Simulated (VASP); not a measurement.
# SiGe in VASP: a series of runs

The runs below take SiGe through single point, with PBE+D3(BJ).

Program: VASP 6.6.1. These are calculated values, not measurements. Logs are shortened: lines on timing, memory, paths and dates and some standing lists are left out, and cuts for length are marked.

## (1) The cell of the first run

The cell holds a slab with vacuum, 4 atoms: a = 3.921 Å, b = 3.921 Å, c = 18.676 Å, α = 90.00°, β = 90.00°, γ = 120.00°.

## (2) Single point, PBE+D3(BJ)

Contents of INCAR:

```
PREC = Accurate ; ENCUT = 410
EDIFF = 1E-6 ; ISMEAR = 0
SIGMA = 0.1 ; LREAL = F
LASPH = T ; NELM = 120
ALGO = Normal ; ISIF = 2
LWAVE = F ; LCHARG = F
LDIPOL = T ; IDIPOL = 3
DIPOL = 0.5 0.5 0.373 ; GGA = PE
IVDW = 12 ; NBANDS = 26
GGA_COMPAT = F ; NELMDL = -8
```

Contents of KPOINTS:

```
regular mesh
0
Gamma
  9 9 1
```

Contents of POSCAR:

```
SiGe
1.0
    3.9205605378      0.0000000000      0.0000000000
   -1.9602802689      3.3953050228      0.0000000000
    0.0000000000      0.0000000000     18.6764415326
Si Ge
2 2
Direct
    0.3333333333      0.6666666667      0.2724405909
    0.0000000000      1.0000000000      0.5057945067
    0.6666666667      0.3333333333      0.2409452567
    0.3333333333      0.6666666667      0.4742991726
```

Potentials or basis: VASP PAW PBE potentials, release 64 (Si, Ge_d).

Launch:

```bash
> cat potpaw_PBE.64/Si/POTCAR potpaw_PBE.64/Ge_d/POTCAR > POTCAR
> mpirun -np 1 vasp_std > vasp.out
```

OUTCAR:

```text
PREC = Accurate
   ENCUT = 410
   EDIFF = 1E-6
   ISMEAR = 0
   LREAL = F
   LASPH = T
   NELM = 120
   ISIF = 2
   GGA = PE
   IVDW = 12
   NELMDL = -8
 IVDW          = 12

 ion  position               nearest neighbor table
   1  0.333  0.667  0.272-   3 2.34   3 2.34   3 2.34
   2  0.000  0.000  0.506-   4 2.34   4 2.34   4 2.34
   3  0.667  0.333  0.241-   1 2.34   1 2.34   1 2.34
   4  0.333  0.667  0.474-   2 2.34   2 2.34   2 2.34

  LATTYP: Found a hexagonal cell.
 ALAT       =     3.9205605378
 C/A-ratio  =     4.7637171656

  Lattice vectors:

 A1 = (   3.9205605378,   0.0000000000,   0.0000000000)
 A2 = (  -1.9602802689,   3.3953050228,   0.0000000000)
 A3 = (   0.0000000000,   0.0000000000,  18.6764415326)

Analysis of symmetry for initial positions (statically):
=====================================================================
 Subroutine PRICEL returns:
 Original cell was already a primitive cell.

 Routine SETGRP: Setting up the symmetry group for a
 hexagonal supercell.

 Subroutine GETGRP returns: Found  6 space group operations
 (whereof  6 operations were pure point group operations)
 out of a pool of 24 trial point group operations.

The static configuration has the point symmetry C_3v.

Analysis of symmetry for dynamics (positions and initial velocities):
=====================================================================
 Subroutine PRICEL returns:
 Original cell was already a primitive cell.

 Routine SETGRP: Setting up the symmetry group for a
 hexagonal supercell.

 Subroutine GETGRP returns: Found  6 space group operations
 (whereof  6 operations were pure point group operations)
 out of a pool of 24 trial point group operations.

The dynamic configuration has the point symmetry C_3v.

 Subroutine INISYM returns: Found  6 space group operations
 (whereof  6 operations are pure point group operations),
 and found     1 'primitive' translations

----------------------------------------------------------------------------------------

                                     Primitive cell

  volume of cell :     248.6114

  direct lattice vectors                    reciprocal lattice vectors
     3.920560538  0.000000000  0.000000000     0.255065568  0.147262174  0.000000000
    -1.960280269  3.395305023  0.000000000     0.000000000  0.294524349  0.000000000
     0.000000000  0.000000000 18.676441533     0.000000000  0.000000000  0.053543390

  length of vectors
     3.920560538  3.920560538 18.676441533     0.294524349  0.294524349  0.053543390

  position of ions in fractional coordinates (direct lattice)
     0.333333333  0.666666667  0.272440591
     0.000000000  0.000000000  0.505794507
     0.666666667  0.333333333  0.240945257
     0.333333333  0.666666667  0.474299173

  ion indices of the primitive-cell ions
   primitive index   ion index
                 1           1
                 2           2
                 3           3
                 4           4

----------------------------------------------------------------------------------------

 KPOINTS: regular mesh

Automatic generation of k-mesh.
 Grid dimensions read from file:
 generate k-points for:    9    9    1

 Generating k-lattice:

  Cartesian coordinates                     Fractional coordinates (reciprocal lattice)
     0.028340619  0.016362464  0.000000000     0.111111111  0.000000000  0.000000000
     0.000000000  0.032724928  0.000000000     0.000000000  0.111111111  0.000000000
     0.000000000  0.000000000  0.053543390     0.000000000  0.000000000  1.000000000

  Length of vectors
     0.032724928  0.032724928  0.053543390

  Shift w.r.t. Gamma in fractional coordinates (k-lattice)
     0.000000000  0.000000000  0.000000000

 Subroutine IBZKPT returns following result:
 ===========================================

 Found     12 irreducible k-points:

 Following reciprocal coordinates:
            Coordinates               Weight
  0.000000  0.000000  0.000000      1.000000
  0.111111 -0.000000  0.000000      6.000000
  0.222222  0.000000  0.000000      6.000000
  0.333333  0.000000  0.000000      6.000000
  0.444444  0.000000  0.000000      6.000000
  0.111111  0.111111  0.000000      6.000000
  0.222222  0.111111  0.000000     12.000000
  0.333333  0.111111  0.000000     12.000000
  0.444444  0.111111  0.000000      6.000000
  0.222222  0.222222  0.000000      6.000000
  0.333333  0.222222  0.000000     12.000000
  0.333333  0.333333  0.000000      2.000000
   k-points           NKPTS =     12   k-points in BZ     NKDIM =     12   number of bands    NBANDS=     26
   number of dos      NEDOS =    301   number of ions     NIONS =      4
   total plane-waves  NPLWV =  98784
   dimension x,y,z NGX =    28 NGY =   28 NGZ =  126
   dimension x,y,z NGXF=    56 NGYF=   56 NGZF=  252
   ions per type =               2   2
   NGX,Y,Z   is equivalent  to a cutoff of  11.87, 11.87, 11.22 a.u.
   NGXF,Y,Z  is equivalent  to a cutoff of  23.75, 23.75, 22.43 a.u.
 SYSTEM =  unknown system
   PREC   = accura    normal or accurate (medium, high low for compatibility)
   ISTART =      0    job   : 0-new  1-cont  2-samecut
   ICHARG =      2    charge: 1-file 2-atom 10-const
   ISPIN  =      1    spin polarized calculation?
   LNONCOLLINEAR =      F non collinear calculations
   LSORBIT =      F    spin-orbit coupling
   LASPH  =      T    aspherical Exc in radial PAW
   ENCUT  =  410.0 eV  30.13 Ry    5.49 a.u.   6.47  6.47 30.83*2*pi/ulx,y,z
   NELM   =    120;   NELMIN=  2; NELMDL= -8     # of ELM steps
   EDIFF  = 0.1E-05   stopping-criterion for ELM
   LREAL  =      F    real-space projection
   EDIFFG = 0.1E-04   stopping-criterion for IOM
   NSW    =      0    number of steps for IOM
   IBRION =     -1    ionic relax: 0-MD 1-quasi-New 2-CG
   NFREE  =      0    steps in history (QN), initial steepest desc. (CG)
   ISIF   =      2    stress and relaxation
   ISYM   =      2    0-nonsym 1-usesym 2-fastsym
   POTIM  = 0.5000    time-step for ionic-motion
   TEBEG  =    0.0;   TEEND  =   0.0 temperature during run
   PSTRESS=    0.0 pullay stress
   NELECT =      36.0000    total number of electrons
   NUPDOWN=      -1.0000    fix difference up-down
   EMIN   =  10.00;   EMAX   =-10.00  energy-range for DOS
   EFERMI =   0.00;   METHOD = LEGACY
   ISMEAR =     0;   SIGMA  =   0.10  broadening in eV -4-tet -1-fermi 0-gaus
   EFERMI_NEDOS =   21; number of points for ismear=-14 and -15
   IALGO  =     38    algorithm
   IMIX   =      4    mixing-type and parameters
     AMIX     =   0.40;   BMIX     =  1.00
     AMIX_MAG =   1.60;   BMIX_MAG =  1.00
  volume/ion in A,a.u.               =      62.15       419.43
  Fermi-wavevector in a.u.,A,eV,Ry     =   0.859677  1.624554 10.055311  0.739045
  Thomas-Fermi vector in A             =   1.977068
   LORBIT       =      0    0 simple, 1 ext, 2 COOP (PROOUT), +10 PAW based schemes
   GGA     = PE    functional components
   LHFCALC =     F    Hartree Fock is set to
   AEXX    =    0.0000 exact exchange contribution
   IVDW    =    12    specifies the selected vdW correction
   LEPSILON=     F    determine dielectric tensor
   LRPA    =     F    only Hartree local field effects (RPA)
 non-spin polarized calculation
 Gauss-broadening in eV      SIGMA  =   0.10
  energy-cutoff  :      410.00
  volume of cell :      248.61
 maximum number of plane-waves:      4741
 NGX is ok and might be reduce to    28
   NGX = 13   NGY = 13   NGZ = 61

 dipolmoment           0.000000      0.000000     -0.012239 electrons x Angstroem

 number of electron      35.9999979 magnetization

 dipolmoment           0.000000      0.000000      0.007884 electrons x Angstroem

 Free energy of the ion-electron system (eV)
  ---------------------------------------------------
  ext. energy  EPLUGINS =         0.00000000
  ---------------------------------------------------
  free energy    TOTEN  =       -17.64782217 eV

  energy without entropy =      -17.64506314  energy(sigma->0) =      -17.64644265

 E-fermi :  -1.1782     XC(G=0):  -4.3116

 val. band max:       -1.1880668023   @ k =   0.3333   0.3333   0.0000
 cond. band min:      -1.1682970767   @ k =   0.3333   0.3333   0.0000
 fundamental gap:      0.0197697256
 Fermi energy:        -1.1781819326

 k-point     1 :       0.0000    0.0000    0.0000
  band No.  band energies     occupation
      1     -25.5881      2.00000
      2     -25.5551      2.00000
      3     -25.5551      2.00000
      4     -25.5483      2.00000
      5     -25.5182      2.00000
      6     -25.5182      2.00000
[... 18 lines left out ...]
     25       2.3723      0.00000
     26       2.3889      0.00000

 k-point     2 :       0.1111   -0.0000    0.0000
  band No.  band energies     occupation
      1     -25.5873      2.00000
      2     -25.5556      2.00000
      3     -25.5551      2.00000
      4     -25.5475      2.00000
      5     -25.5186      2.00000
      6     -25.5182      2.00000
[... 18 lines left out ...]
     25       2.8451      0.00000
     26       2.9086      0.00000

 k-point     3 :       0.2222    0.0000    0.0000
  band No.  band energies     occupation
      1     -25.5855      2.00000
      2     -25.5568      2.00000
      3     -25.5552      2.00000
      4     -25.5456      2.00000
      5     -25.5198      2.00000
      6     -25.5182      2.00000
[... 18 lines left out ...]
     25       4.0040      0.00000
     26       4.0375      0.00000

 k-point     4 :       0.3333    0.0000    0.0000
  band No.  band energies     occupation
      1     -25.5833      2.00000
      2     -25.5581      2.00000
      3     -25.5553      2.00000
      4     -25.5435      2.00000
      5     -25.5212      2.00000
      6     -25.5182      2.00000
[... 18 lines left out ...]
     25       4.8390      0.00000
     26       5.0701      0.00000

 k-point     5 :       0.4444    0.0000    0.0000
  band No.  band energies     occupation
      1     -25.5820      2.00000
      2     -25.5590      2.00000
      3     -25.5553      2.00000
      4     -25.5422      2.00000
      5     -25.5220      2.00000
      6     -25.5182      2.00000
[... 18 lines left out ...]
     25       5.2552      0.00000
     26       5.3166      0.00000

 k-point     6 :       0.1111    0.1111    0.0000
  band No.  band energies     occupation
      1     -25.5860      2.00000
      2     -25.5564      2.00000
      3     -25.5552      2.00000
      4     -25.5462      2.00000
      5     -25.5194      2.00000
      6     -25.5182      2.00000
[... 18 lines left out ...]
     25       3.5527      0.00000
     26       3.8505      0.00000

 k-point     7 :       0.2222    0.1111    0.0000
  band No.  band energies     occupation
      1     -25.5840      2.00000
      2     -25.5576      2.00000
      3     -25.5554      2.00000
      4     -25.5441      2.00000
      5     -25.5206      2.00000
      6     -25.5183      2.00000
[... 18 lines left out ...]
     25       3.8644      0.00000
     26       4.0480      0.00000

 k-point     8 :       0.3333    0.1111    0.0000
  band No.  band energies     occupation
      1     -25.5822      2.00000
      2     -25.5586      2.00000
      3     -25.5555      2.00000
      4     -25.5423      2.00000
      5     -25.5216      2.00000
      6     -25.5184      2.00000
[... 18 lines left out ...]
     25       4.4394      0.00000
     26       5.0971      0.00000

 k-point     9 :       0.4444    0.1111    0.0000
  band No.  band energies     occupation
      1     -25.5815      2.00000
      2     -25.5590      2.00000
      3     -25.5556      2.00000
      4     -25.5417      2.00000
      5     -25.5221      2.00000
      6     -25.5185      2.00000
[... 18 lines left out ...]
     25       4.8925      0.00000
     26       5.3449      0.00000

 k-point    10 :       0.2222    0.2222    0.0000
  band No.  band energies     occupation
      1     -25.5822      2.00000
      2     -25.5583      2.00000
      3     -25.5558      2.00000
      4     -25.5423      2.00000
      5     -25.5213      2.00000
      6     -25.5186      2.00000
[... 18 lines left out ...]
     25       3.8747      0.00000
     26       3.9840      0.00000

 k-point    11 :       0.3333    0.2222    0.0000
  band No.  band energies     occupation
      1     -25.5810      2.00000
      2     -25.5587      2.00000
      3     -25.5561      2.00000
      4     -25.5412      2.00000
      5     -25.5217      2.00000
      6     -25.5190      2.00000
[... 18 lines left out ...]
     25       4.6926      0.00000
     26       5.3727      0.00000

 k-point    12 :       0.3333    0.3333    0.0000
  band No.  band energies     occupation
      1     -25.5806      2.00000
      2     -25.5586      2.00000
      3     -25.5565      2.00000
      4     -25.5407      2.00000
      5     -25.5217      2.00000
      6     -25.5193      2.00000
[... 18 lines left out ...]
     25       5.2823      0.00000
     26       5.3500      0.00000

------------------------ aborting loop because EDIFF is reached ----------------------------------------

 vacuum level on the upper side and lower side of the slab       (xc-potential included)        -0.079        -0.155

 Edisp (eV)   -0.90278

 E8    (eV) :    -0.3987

  FORCE on cell =-STRESS in cart. coord.  units (eV):
  Direction    XX          YY          ZZ          XY          YZ          ZX
  --------------------------------------------------------------------------------------
  -------------------------------------------------------------------------------------
  Total      -0.18059    -0.18059    -1.40509     0.00000    -0.00000     0.00000
  in kB      -1.16380    -1.16380    -9.05514     0.00000    -0.00000     0.00000
  external pressure =       -3.79 kB  Pullay stress =        0.00 kB

 VOLUME and BASIS-vectors are now :
 -----------------------------------------------------------------------------
  energy-cutoff  :      410.00
  volume of cell :      248.61
      direct lattice vectors                 reciprocal lattice vectors
     3.920560538  0.000000000  0.000000000     0.255065568  0.147262174  0.000000000
    -1.960280269  3.395305023  0.000000000     0.000000000  0.294524349  0.000000000
     0.000000000  0.000000000 18.676441533     0.000000000  0.000000000  0.053543390

 POSITION                                       TOTAL-FORCE (eV/Angst)
 -----------------------------------------------------------------------------------
     -0.00000      2.26354      5.08822         0.000000     -0.000000      0.313103
      0.00000      0.00000      9.44644        -0.000000     -0.000000     -0.026174
      1.96028      1.13177      4.50000        -0.000000     -0.000000      0.018380
     -0.00000      2.26354      8.85822         0.000000      0.000000     -0.305310
 -----------------------------------------------------------------------------------
    total drift:                               -0.000000     -0.000000      0.001985

  FREE ENERGIE OF THE ION-ELECTRON SYSTEM (eV)
  ---------------------------------------------------
  free  energy   TOTEN  =       -18.5506032804 eV

  energy  without entropy=      -18.5478442476  energy(sigma->0) =      -18.54922376

 vacuum level on the upper side and lower side of the slab         3.347         3.299
```

Run time: 86 s. Hardware: 1 thread of Intel Xeon Platinum 8488C (Sapphire Rapids), shared host; peak memory 0.32 GiB.

Results:

```
Free energy                : -18.5506 eV
Largest force              : 0.313 eV/Å
Band gap on the k mesh     : 0.02 eV
Dispersion energy per atom : -0.226 eV
```

Forces in eV/Å, atoms in the order of the input:
```
Si   0.000  0.000  0.313
Si   0.000  0.000 -0.026
Ge   0.000  0.000  0.018
Ge   0.000  0.000 -0.305
```

## (3) Single point, PBE+D3(BJ)

Contents of INCAR:

```
ALGO = Normal
DIPOL = 0.5 0.5 0.388
EDIFF = 1E-6
ENCUT = 410
GGA = PE
GGA_COMPAT = F
IDIPOL = 3
ISIF = 2
ISMEAR = 0
IVDW = 12
LASPH = T
LCHARG = F
LDIPOL = T
LREAL = F
LWAVE = F
NBANDS = 26
NELM = 120
NELMDL = -8
PREC = Accurate
SIGMA = 0.1
```

Contents of KPOINTS:

```
k-points
0
Gamma
  9 9 1
```

Contents of POSCAR:

```
SiGe
1.0
    3.9205605378      0.0000000000      0.0000000000
   -1.9602802689      3.3953050228      0.0000000000
    0.0000000000      0.0000000000     18.6764415326
Si Ge
2 2
Direct
    0.3333333333      0.6666666667      0.2724405909
    0.0000000000      1.0000000000      0.5341725036
    0.6666666667      0.3333333333      0.2409452567
    0.3333333333      0.6666666667      0.5026771695
```

Potentials or basis: VASP PAW PBE potentials, release 64 (Si, Ge_d).

Launch:

```bash
> cat potpaw_PBE.64/Si/POTCAR potpaw_PBE.64/Ge_d/POTCAR > POTCAR
> mpirun -np 1 vasp_std > vasp.out
```

Wall time 81 s (1 thread of Intel Xeon Platinum 8488C (Sapphire Rapids), shared host); peak memory 0.32 GiB.

It converged, with:

```yaml
Free_energy: -18.4157 eV
Largest_force: 0.150 eV/Å
Band_gap_on_the_k_mesh: 0.02 eV
Dispersion_energy_per_atom: -0.209 eV
```

Forces on the atoms (eV/Å):
```
Si   0.000  0.000  0.150
Si   0.000  0.000 -0.042
Ge   0.000  0.000  0.040
Ge   0.000  0.000 -0.147
```

Levels at points of the mesh, in eV from the valence-band top:
| k point | band 15 | band 16 | band 17 | band 18 | band 19 | band 20 | band 21 | band 22 |
| --- | --- | --- | --- | --- | --- | --- | --- | --- |
| (0.00, 0.00, 0.00) | -0.79 | -0.79 | -0.77 | -0.77 | 1.27 | 1.30 | 2.07 | 3.28 |

(Part 1 of 2 ends here.)
